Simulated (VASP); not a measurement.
# HfCo (Pm-3m) in VASP: elastic constants with LDA

Aim: the elastic constants of HfCo with LDA.

Program: VASP 6.6.1. These are calculated values, not measurements. Logs are shortened: lines on timing, memory, paths and dates and some standing lists are left out, and cuts for length are marked.

**1. The cell of the first run**

It takes space group Pm-3m (No. 221, cubic). Conventional cell: a = 2.971 Å, b = 2.971 Å, c = 2.971 Å, α = 90.00°, β = 90.00°, γ = 90.00°. Hf (site symmetry m-3m) has 8 Co at 2.57 Å and 6 Hf at 2.97 Å within 3.4 Å. Within 3.4 Å of Co (site symmetry m-3m) lie 8 Hf at 2.57 Å and 6 Co at 2.97 Å.

**2. Elastic constants, LDA**

INCAR

```
SYSTEM = HfCo
PREC = Accurate
ENCUT = 600
EDIFF = 1E-8
ISMEAR = -1
SIGMA = 0.15
LREAL = .False.
LASPH = .True.
NELM = 80
ALGO = Normal
ISIF = 3
LWAVE = .False.
LCHARG = .False.
NBANDS = 16
IBRION = 6
NFREE = 2
POTIM = 0.015
NSW = 1
```

KPOINTS

```
Automatic mesh
0
Gamma
  14 14 14
  0 0 0
```

POSCAR

```
HfCo
1.0
    2.9710678257      0.0000000000      0.0000000000
    0.0000000000      2.9710678257      0.0000000000
    0.0000000000      0.0000000000      2.9710678257
Hf Co
1 1
Direct
    0.5000000000      0.5000000000      0.5000000000
    0.0000000000      0.0000000000      0.0000000000
```

Potentials or basis: VASP PAW LDA potentials, release 64 (Hf_pv, Co).

Command:

```sh
$ cat potpaw_LDA.64/Hf_pv/POTCAR potpaw_LDA.64/Co/POTCAR > POTCAR
$ mpirun -np 1 vasp_std > vasp.out
```

OUTCAR:

```text
SYSTEM = HfCo
   PREC = Accurate
   ENCUT = 600
   EDIFF = 1E-8
   ISMEAR = -1
   LREAL = .False.
   LASPH = .True.
   NELM = 80
   ISIF = 3
   IBRION = 6
   NFREE = 2
   POTIM = 0.015
   NSW = 1

 ion  position               nearest neighbor table
   1  0.500  0.500  0.500-   2 2.57   2 2.57   2 2.57   2 2.57   2 2.57   2 2.57   2 2.57   2 2.57

   2  0.000  0.000  0.000-   1 2.57   1 2.57   1 2.57   1 2.57   1 2.57   1 2.57   1 2.57   1 2.57

  LATTYP: Found a simple cubic cell.
 ALAT       =     2.9710678257

  Lattice vectors:

 A1 = (   2.9710678257,   0.0000000000,   0.0000000000)
 A2 = (   0.0000000000,   2.9710678257,   0.0000000000)
 A3 = (   0.0000000000,   0.0000000000,   2.9710678257)

Analysis of symmetry for initial positions (statically):
=====================================================================
 Subroutine PRICEL returns:
 Original cell was already a primitive cell.

 Routine SETGRP: Setting up the symmetry group for a
 simple cubic supercell.

 Subroutine GETGRP returns: Found 48 space group operations
 (whereof 48 operations were pure point group operations)
 out of a pool of 48 trial point group operations.

The static configuration has the point symmetry O_h .

Analysis of symmetry for dynamics (positions and initial velocities):
=====================================================================
 Subroutine PRICEL returns:
 Original cell was already a primitive cell.

 Routine SETGRP: Setting up the symmetry group for a
 simple cubic supercell.

 Subroutine GETGRP returns: Found 48 space group operations
 (whereof 48 operations were pure point group operations)
 out of a pool of 48 trial point group operations.

The dynamic configuration has the point symmetry O_h .

 Subroutine INISYM returns: Found 48 space group operations
 (whereof 48 operations are pure point group operations),
 and found     1 'primitive' translations

[... 347 lines left out ...]
      4       0.0960      2.00000
      5       4.1400      2.00000
      6       4.1413      2.00000
[... 433 lines left out ...]
      3     -20.7159      2.00000
      4       3.4056      2.00000
      5       5.0032      2.00000
      6       6.2478      2.00000
[... 8 lines left out ...]
     15      16.8789      0.00000
     16      21.1361      0.00000

 [... further k-points ...]

------------------------ aborting loop because EDIFF is reached ----------------------------------------

  FORCE on cell =-STRESS in cart. coord.  units (eV):
  Direction    XX          YY          ZZ          XY          YZ          ZX
  --------------------------------------------------------------------------------------
  -------------------------------------------------------------------------------------
  Total        3.9664307      3.9690826      3.9690826      0.0000000      0.0000000      0.0000000
  in kB      242.3107894    242.4727974    242.4727974      0.0000000      0.0000000      0.0000000
  external PRESSURE =     242.4187947 kB  Pullay stress =       0.0000000 kB
[... 17 lines left out ...]
  FREE ENERGIE OF THE ION-ELECTRON SYSTEM (eV)
  ---------------------------------------------------
  free  energy   TOTEN  =       -19.5995158929 eV

  energy  without entropy=      -19.4649344957  energy(sigma->0) =      -19.53222519

 INTERNAL STRAIN TENSORS FROM STRAINED CELLS
 ============================================

 INTERNAL STRAIN TENSOR FOR ION    1 for displacements in x,y,z  (eV/Angst):
          X           Y           Z          XY          YZ          ZX
  --------------------------------------------------------------------------------
  x     0.00000     0.00000     0.00000     0.00000     0.00000     0.00000
  y     0.00000     0.00000     0.00000     0.00000     0.00000     0.00000
  z     0.00000     0.00000     0.00000     0.00000     0.00000     0.00000

 INTERNAL STRAIN TENSORS FROM DISPLACED ATOMS
 ============================================

 INTERNAL STRAIN TENSOR FOR ION    1 for displacements in x,y,z  (eV/Angst):
          X           Y           Z          XY          YZ          ZX
  --------------------------------------------------------------------------------
  x     0.00000     0.00000     0.00000     0.00000     0.00000     0.00000
  y     0.00000     0.00000     0.00000     0.00000     0.00000     0.00000
  z     0.00000     0.00000     0.00000     0.00000     0.00000     0.00000

 INTERNAL STRAIN TENSOR FOR ION    2 for displacements in x,y,z  (eV/Angst):
          X           Y           Z          XY          YZ          ZX
  --------------------------------------------------------------------------------
  x     0.00000     0.00000     0.00000     0.00000     0.00000     0.00000
  y     0.00000     0.00000     0.00000     0.00000     0.00000     0.00000
  z     0.00000     0.00000     0.00000     0.00000     0.00000     0.00000

 Eigenvectors and eigenvalues of the dynamical matrix
 ----------------------------------------------------

   1 f  =    6.545301 THz    41.125339 2PiTHz  218.327742 cm-1    27.069178 meV
             X         Y         Z           dx          dy          dz
      1.485534  1.485534  1.485534     0.498233   -0.000000   -0.000000
      0.000000  0.000000  0.000000    -0.867043   -0.000000    0.000000
[... 21 lines left out ...]
   6 f/i=    0.000130 THz     0.000815 2PiTHz    0.004325 cm-1     0.000536 meV
             X         Y         Z           dx          dy          dz
      1.485534  1.485534  1.485534    -0.000000    0.000000   -0.867043
      0.000000  0.000000  0.000000     0.000000    0.000000   -0.498233

--------------------------------------------------------------------------------------------------------

 ELASTIC MODULI CONTR FROM IONIC RELAXATION (kBar)
 Direction    XX          YY          ZZ          XY          YZ          ZX
 --------------------------------------------------------------------------------
 XX           0.0000      0.0000      0.0000      0.0000      0.0000      0.0000
 YY           0.0000      0.0000      0.0000      0.0000      0.0000      0.0000
 ZZ           0.0000      0.0000      0.0000      0.0000      0.0000      0.0000
 XY           0.0000      0.0000      0.0000      0.0000      0.0000      0.0000
 YZ           0.0000      0.0000      0.0000      0.0000      0.0000      0.0000
 ZX           0.0000      0.0000      0.0000      0.0000      0.0000      0.0000
 --------------------------------------------------------------------------------

 TOTAL ELASTIC MODULI (kBar)
 Direction    XX          YY          ZZ          XY          YZ          ZX
 --------------------------------------------------------------------------------
 XX        3273.0176   2268.0000   2268.0000      0.0000     -0.0000     -0.0000
 YY        2268.0000   3273.0176   2268.0000      0.0000      0.0000      0.0000
 ZZ        2268.0000   2268.0000   3273.0176     -0.0000      0.0000     -0.0000
 XY           0.0000      0.0000     -0.0000    697.9514      0.0000      0.0000
 YZ          -0.0000      0.0000      0.0000      0.0000    697.9514      0.0000
 ZX          -0.0000      0.0000     -0.0000      0.0000      0.0000    697.9514
 --------------------------------------------------------------------------------
```

stdout:

```text
POSCAR found type information on POSCAR HfCo
 POSCAR found :  2 types and       2 ions
 scaLAPACK will be used
 LDA part: xc-table for (Slater(with rela. corr.)+CA(PZ))
 , standard interpolation
 POSCAR, INCAR and KPOINTS ok, starting setup
 FFT: planning ... GRIDC
 FFT: planning ... GRID_SOFT
 FFT: planning ... GRID
 WAVECAR not read
 entering main loop
 Found     2 degrees of freedom:
 Adding 6 more for cell shape distortion
 Finite differences POTIM= 0.01500 DOF=   8
 bond charge predicted
 Finite differences progress:
 bond charge predicted
 Finite differences progress:
 bond charge predicted
 Finite differences progress:
 bond charge predicted
 Finite differences progress:
 bond charge predicted
 Finite differences progress:
 bond charge predicted
 Finite differences progress:
 bond charge predicted
 Finite differences progress:
 bond charge predicted
 Finite differences progress:
 bond charge predicted
 Finite differences progress:
 bond charge predicted
 Finite differences progress:
 bond charge predicted
 Finite differences progress:
 bond charge predicted
 Finite differences progress:
 bond charge predicted
 Finite differences progress:
 bond charge predicted
 Finite differences progress:
 bond charge predicted
 Finite differences progress:
 bond charge predicted
 Finite differences progress:
```

It took 30 min on 1 thread of Intel Xeon 8259CL, shared host; peak memory 0.77 GiB.

What came out:

```yaml
Elastic_constants_C11_C12_C44: 352, 251, 70 GPa
Voigt_bulk_modulus: 285 GPa
Highest_phonon_frequency_at_Γ: 218 cm⁻¹
```

Phonon frequencies in cm⁻¹ (negative: imaginary):
```tsv
q point	frequencies
(0.000, 0.000, 0.000)	0 0 0 218 218 218
```

Elastic tensor in Voigt notation (GPa, in the Cartesian axes of the cell as first typed):
```
352 251 251   0   0   0
251 352 251   0   0   0
251 251 352   0   0   0
  0   0   0  70   0   0
  0   0   0   0  70   0
  0   0   0   0   0  70
```

Clamped-ion elastic tensor (GPa):
```
352 251 251   0   0   0
251 352 251   0   0   0
251 251 352   0   0   0
  0   0   0  70   0   0
  0   0   0   0  70   0
  0   0   0   0   0  70
```

Note on the elastic constants: the cell is under a pressure of 24.2 GPa, the mean of the first three numbers on the first "in kB" line of OUTCAR. That line isn't among those quoted here. By convention, VASP's IBRION = 6 tables give the curvature of the energy in logarithmic strain, while the moduli and stability follow from the slopes of stress against strain. In a stressed cell the two differ by the pressure in the nine constants of the upper-left block (C11, C12, …, C33). So 24.2 GPa was added to those nine, and the others, such as C44, are unchanged. That makes C11 352 GPa in place of 327, and the Voigt bulk modulus 285 GPa in place of 260. The table in the OUTCAR excerpt is as VASP printed it.

Caveat: the cell is under stress, which shifts elastic constants; spin-orbit coupling is left out, which moves the levels of the heavy elements; the run has no spin polarisation. Spin polarisation is off, so any magnetic state and its effect on volume and gap are missing.
